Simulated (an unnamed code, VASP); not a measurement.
## RbSrCl3 in VASP and in the unnamed code

```xyz
5
Lattice="6.3942 0.0000 0.0000 0.0000 6.3942 0.0000 0.0000 0.0000 4.5207" Properties=species:S:1:pos:R:3 pbc="T T T"
Rb    3.1971    3.1971    2.2604
Sr    0.0000    0.0000    0.0000
Cl    3.1971    0.0000    0.0000
Cl    0.0000    3.1971    0.0000
Cl    0.0000    0.0000    2.2604
```

Alike in both runs: task single point; functional LDA; k mesh 6 × 6 × 6; occupations gaussian, width 0.05 eV; no spin polarisation.

```csv
,VASP,unnamed code
version,VASP 6.6.1,unnamed code
potentials or method,"VASP PAW LDA potentials, release 64 (Rb_sv, Sr_sv, Cl)","scalar-relativistic, plane waves, PAW"
plane-wave cutoff (eV),520,420
valence electrons in the cell,40,40
```

The unnamed code gave:

| Property | Result |
| --- | --- |
| gap on the k mesh at the Fermi level (eV) | 2.80 |
| least direct gap on the mesh (eV) | 2.80 |
| pressure (GPa) | 5.1 |
| traceless stress, the component that is largest in VASP (GPa) | 20.19 |

Question: What did VASP give for the same quantities?

Answer: gap on the k mesh at the Fermi level (eV): 2.74; least direct gap on the mesh (eV): 2.74; pressure (GPa): 5.3; traceless stress, the component that is largest in VASP (GPa): 20.66.

LDA's correlation is that of Perdew and Zunger in VASP and of Perdew and Wang (1992) in the unnamed code.
